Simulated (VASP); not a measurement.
# HfB2 (P6/mmm) in VASP: settings compared, part 2 of 2

VASP 6.6.1. The steps go on from the part before.

### 5 Single point, PBE+D4 (volume scaled by 0.98)

Input file INCAR:

```
SYSTEM = HfB2
PREC = Accurate
ENCUT = 520
EDIFF = 1E-6
ISMEAR = 0
SIGMA = 0.05
LREAL = .FALSE.
LASPH = .TRUE.
NELM = 100
ALGO = Normal
ISIF = 2
LWAVE = .FALSE.
LCHARG = .FALSE.
GGA = PE
IVDW = 13
NBANDS = 15
```

Input file KPOINTS:

```
Automatic mesh
0
G
  8 8 8
  0 0 0
```

Input file POSCAR:

```
HfB2
1.0
    3.1109982702      0.0000000000      0.0000000000
   -1.5554991351      2.6942035331      0.0000000000
    0.0000000000      0.0000000000      3.4099609173
Hf B
1 2
Direct
    0.0000000000      0.0000000000      0.0000000000
    0.3333333333      0.6666666667      0.5000000000
    0.6666666667      0.3333333333      0.5000000000
```

Potentials or basis: VASP PAW PBE potentials, release 64 (Hf_pv, B).

Started as:

```bash
$ cat potpaw_PBE.64/Hf_pv/POTCAR potpaw_PBE.64/B/POTCAR > POTCAR
$ mpirun -np 1 vasp_std > vasp.out
```

OUTCAR:

```text
SYSTEM = HfB2
   PREC = Accurate
   ENCUT = 520
   EDIFF = 1E-6
   ISMEAR = 0
   LREAL = .FALSE.
   LASPH = .TRUE.
   NELM = 100
   ISIF = 2
   GGA = PE
   IVDW = 13

 ion  position               nearest neighbor table
   1  0.000  0.000  0.000-   2 2.48   3 2.48   2 2.48   3 2.48   2 2.48   2 2.48   3 2.48   3 2.48
                             3 2.48   3 2.48   2 2.48   2 2.48
   2  0.333  0.667  0.500-   3 1.80   3 1.80   3 1.80   1 2.48   1 2.48   1 2.48   1 2.48   1 2.48
                             1 2.48
   3  0.667  0.333  0.500-   2 1.80   2 1.80   2 1.80   1 2.48   1 2.48   1 2.48   1 2.48   1 2.48
                             1 2.48

  LATTYP: Found a hexagonal cell.
 ALAT       =     3.1109982702
 C/A-ratio  =     1.0960986221

  Lattice vectors:

 A1 = (   3.1109982702,   0.0000000000,   0.0000000000)
 A2 = (  -1.5554991351,   2.6942035331,   0.0000000000)
 A3 = (   0.0000000000,   0.0000000000,   3.4099609173)

Analysis of symmetry for initial positions (statically):
=====================================================================
 Subroutine PRICEL returns:
 Original cell was already a primitive cell.

 Routine SETGRP: Setting up the symmetry group for a
 hexagonal supercell.

 Subroutine GETGRP returns: Found 24 space group operations
 (whereof 24 operations were pure point group operations)
 out of a pool of 24 trial point group operations.

The static configuration has the point symmetry D_6h.

Analysis of symmetry for dynamics (positions and initial velocities):
=====================================================================
 Subroutine PRICEL returns:
 Original cell was already a primitive cell.

 Routine SETGRP: Setting up the symmetry group for a
 hexagonal supercell.

 Subroutine GETGRP returns: Found 24 space group operations
 (whereof 24 operations were pure point group operations)
 out of a pool of 24 trial point group operations.

The dynamic configuration has the point symmetry D_6h.

 Subroutine INISYM returns: Found 24 space group operations
 (whereof 24 operations are pure point group operations),
 and found     1 'primitive' translations

[... 134 lines left out ...]

 number of electron      16.0000000 magnetization

 Free energy of the ion-electron system (eV)
  ---------------------------------------------------
  ext. energy  EPLUGINS =         0.00000000
  ---------------------------------------------------
  free energy    TOTEN  =       -26.35076160 eV

  energy without entropy =      -26.35011464  energy(sigma->0) =      -26.35043812

 E-fermi :   7.9754     XC(G=0): -12.7820

 val. band max:        7.8353951968   @ k =   0.1250  -0.0000   0.3750
 cond. band min:       7.9828349047   @ k =   0.1250   0.1250   0.2500
 fundamental gap:      0.1474397078
 Fermi energy:         7.9753985357

 k-point     1 :       0.0000    0.0000    0.0000
  band No.  band energies     occupation
      1     -22.5054      2.00000
      2     -21.9691      2.00000
      3     -21.9691      2.00000
      4      -5.9901      2.00000
      5       4.9185      2.00000
      6       4.9185      2.00000
      7       4.9339      2.00000
      8       5.3107      2.00000
      9      12.2028      0.00000
     10      12.2028      0.00000
     11      12.9621      0.00000
     12      12.9621      0.00000
     13      13.0569      0.00000
     14      13.0569      0.00000
[... 401 lines left out ...]
      2     -22.5290      2.00000
      3     -22.1193      2.00000
      4      -2.9046      2.00000
      5       0.2004      2.00000
      6       3.7485      2.00000
      7       4.0270      2.00000
      8       5.2276      2.00000
      9       9.7142      0.00000
     10      11.9655      0.00000
     11      13.4497      0.00000
     12      14.2425      0.00000
     13      15.4431      0.00000
     14      17.0457      0.00000
     15      19.9473      0.00000

 [... further k-points ...]

------------------------ aborting loop because EDIFF is reached ----------------------------------------

  DFT-D4 for vdW energy calculation

  Edisp (eV):   -0.97060

  FORCE on cell =-STRESS in cart. coord.  units (eV):
  Direction    XX          YY          ZZ          XY          YZ          ZX
  --------------------------------------------------------------------------------------
  -------------------------------------------------------------------------------------
  Total       0.90912     0.90912     0.98470     0.00000    -0.00000    -0.00000
  in kB      50.96250    50.96250    55.19930     0.00000    -0.00000    -0.00000
  external pressure =       52.37 kB  Pullay stress =        0.00 kB

 VOLUME and BASIS-vectors are now :
 -----------------------------------------------------------------------------
  energy-cutoff  :      520.00
  volume of cell :       28.58
      direct lattice vectors                 reciprocal lattice vectors
     3.110998270  0.000000000  0.000000000     0.321440230  0.185583603  0.000000000
    -1.555499135  2.694203533  0.000000000     0.000000000  0.371167207  0.000000000
     0.000000000  0.000000000  3.409960917     0.000000000  0.000000000  0.293258493

 POSITION                                       TOTAL-FORCE (eV/Angst)
 -----------------------------------------------------------------------------------
      0.00000      0.00000      0.00000         0.000000      0.000000     -0.000000
     -0.00000      1.79614      1.70498        -0.000000      0.000000     -0.000000
      1.55550      0.89807      1.70498        -0.000000      0.000000      0.000000
 -----------------------------------------------------------------------------------
    total drift:                               -0.000000      0.000000      0.000000

  FREE ENERGIE OF THE ION-ELECTRON SYSTEM (eV)
  ---------------------------------------------------
  free  energy   TOTEN  =       -27.3213595943 eV

  energy  without entropy=      -27.3207126385  energy(sigma->0) =      -27.32103612
```

Wall time 9.6 s (1 thread of Intel Xeon 6975P-C (Granite Rapids), shared host); peak memory 0.15 GiB.

Results:

| Item | Value |
| --- | --- |
| Free energy | -27.3214 eV |
| Pressure | 5.2 GPa |
| Band gap on the k mesh | zero (band 8 reaches 8.48 eV, above the bottom of band 9 at 7.98 eV) |
| Dispersion energy per atom | -0.324 eV |

Stress tensor (GPa, compression positive):
```
5.10 0.00 0.00
0.00 5.10 0.00
0.00 0.00 5.52
```

Caveat: the cell differs from its parent crystal (volume scaled by 0.98); spin-orbit coupling is left out, which moves the levels of the heavy elements; pairwise dispersion overbinds metals, which lowers pressure and volume.

### 6 Single point, BLYP+D3(BJ)

This run uses another cell than the first one, of 9.52 Å³/atom, 1.020 times its volume.

INCAR, as its differences from that of step 5:

```diff
@@ -12,5 +12,15 @@
 LWAVE = .FALSE.
-LCHARG = .FALSE.
-GGA = PE
-IVDW = 13
+LCHARG = .TRUE.
+GGA = B5
+ALDAX = 1.0
+AGGAX = 1.0
+AGGAC = 1.0
+ALDAC = 0.0
+IVDW = 12
+VDW_S6 = 1.0
+VDW_S8 = 2.6996
+VDW_A1 = 0.4298
+VDW_A2 = 4.2359
+LELF = .TRUE.
+LVHAR = .TRUE.
 NBANDS = 15
```

KPOINTS is that of step 5.

Input file POSCAR:

```
HfB2
1.0
    3.0911045705      0.0000000000      0.0000000000
   -1.5455522853      2.6769750838      0.0000000000
    0.0000000000      0.0000000000      3.4517993423
Hf B
1 2
Direct
    0.0000000000      0.0000000000      0.0000000000
    0.3333333333      0.6666666667      0.5000000000
    0.6666666667      0.3333333333      0.5000000000
```

Potentials or basis: VASP PAW PBE potentials, release 64 (Hf_pv, B).

Started as:

```bash
$ cat potpaw_PBE.64/Hf_pv/POTCAR potpaw_PBE.64/B/POTCAR > POTCAR
$ mpirun -np 1 vasp_std > vasp.out
```

OUTCAR:

```text
SYSTEM = HfB2
   PREC = Accurate
   ENCUT = 520
   EDIFF = 1E-6
   ISMEAR = 0
   LREAL = .FALSE.
   LASPH = .TRUE.
   NELM = 100
   ISIF = 2
   GGA = B5
   IVDW = 12
 IVDW          = 12

 ion  position               nearest neighbor table
   1  0.000  0.000  0.000-   2 2.48   3 2.48   2 2.48   3 2.48   3 2.48   3 2.48   2 2.48   2 2.48
                             3 2.48   3 2.48   2 2.48   2 2.48
   2  0.333  0.667  0.500-   3 1.78   3 1.78   3 1.78   1 2.48   1 2.48   1 2.48   1 2.48   1 2.48
                             1 2.48
   3  0.667  0.333  0.500-   2 1.78   2 1.78   2 1.78   1 2.48   1 2.48   1 2.48   1 2.48   1 2.48
                             1 2.48
[... 636 lines left out ...]
  Direction    XX          YY          ZZ          XY          YZ          ZX
  --------------------------------------------------------------------------------------
  -------------------------------------------------------------------------------------
  Total       0.75922     0.75922     0.91888    -0.00000     0.00000     0.00000
  in kB      42.58649    42.58649    51.54273    -0.00000     0.00000     0.00000
  external pressure =       45.57 kB  Pullay stress =        0.00 kB

 VOLUME and BASIS-vectors are now :
 -----------------------------------------------------------------------------
  energy-cutoff  :      520.00
  volume of cell :       28.56
      direct lattice vectors                 reciprocal lattice vectors
     3.091104571  0.000000000  0.000000000     0.323508952  0.186777981  0.000000000
    -1.545552285  2.676975084  0.000000000     0.000000000  0.373555961  0.000000000
     0.000000000  0.000000000  3.451799342     0.000000000  0.000000000  0.289703978

 POSITION                                       TOTAL-FORCE (eV/Angst)
 -----------------------------------------------------------------------------------
      0.00000      0.00000      0.00000         0.000000      0.000000      0.000000
     -0.00000      1.78465      1.72590        -0.000000      0.000000      0.000000
      1.54555      0.89233      1.72590         0.000000      0.000000      0.000000
 -----------------------------------------------------------------------------------
    total drift:                               -0.000000      0.000000      0.000000

  FREE ENERGIE OF THE ION-ELECTRON SYSTEM (eV)
  ---------------------------------------------------
  free  energy   TOTEN  =       -25.8732425297 eV

  energy  without entropy=      -25.8724739052  energy(sigma->0) =      -25.87285822
```

Wall time 13 s (1 thread of Intel Xeon 6975P-C (Granite Rapids), shared host); peak memory 0.16 GiB.

Results:

```yaml
Free_energy: -25.8732 eV
Pressure: 4.6 GPa
Band_gap_on_the_k_mesh: zero (band 8 reaches 9.20 eV, above the bottom of band 9 at 8.46 eV)
Dispersion_energy_per_atom: -0.870 eV
```

Caveat: the PAW data sets were made with another functional, which shifts forces and pressure a little; spin-orbit coupling is left out, which moves the levels of the heavy elements; pairwise dispersion overbinds metals, which lowers pressure and volume.

### 7 Overview

```tsv
level	cell	gap on the mesh (eV)	pressure (GPa)
PBE+D4	a = 3.091, b = 3.091, c = 3.383 Å, angles 90.0, 90.0, 120.0°, 3 atoms	none	11.3
BLYP+D3(BJ)	a = 3.067, b = 3.067, c = 3.420 Å, angles 90.0, 90.0, 120.0°, 3 atoms	none	11.9
PBE+D4	a = 3.119, b = 3.119, c = 3.417 Å, angles 90.0, 90.0, 120.0°, 3 atoms	none	3.1
PBE+D4	a = 3.111, b = 3.111, c = 3.410 Å, angles 90.0, 90.0, 120.0°, 3 atoms	none	5.2
BLYP+D3(BJ)	a = 3.091, b = 3.091, c = 3.452 Å, angles 90.0, 90.0, 120.0°, 3 atoms	none	4.6
```

Alike in all rows: task single point; potentials or basis VASP PAW PBE potentials, release 64 (Hf_pv, B); no spin polarisation; k mesh 8 × 8 × 8; cutoff (eV) 520; smearing gaussian 0.05 eV.

Caveats: spin-orbit coupling is left out, which moves the levels of the heavy elements; pairwise dispersion overbinds metals, which lowers pressure and volume; the PAW data sets were made with another functional, which shifts forces and pressure a little (some runs).

Total energies depend on the potentials used, so only differences within one code and one set of settings carry meaning.
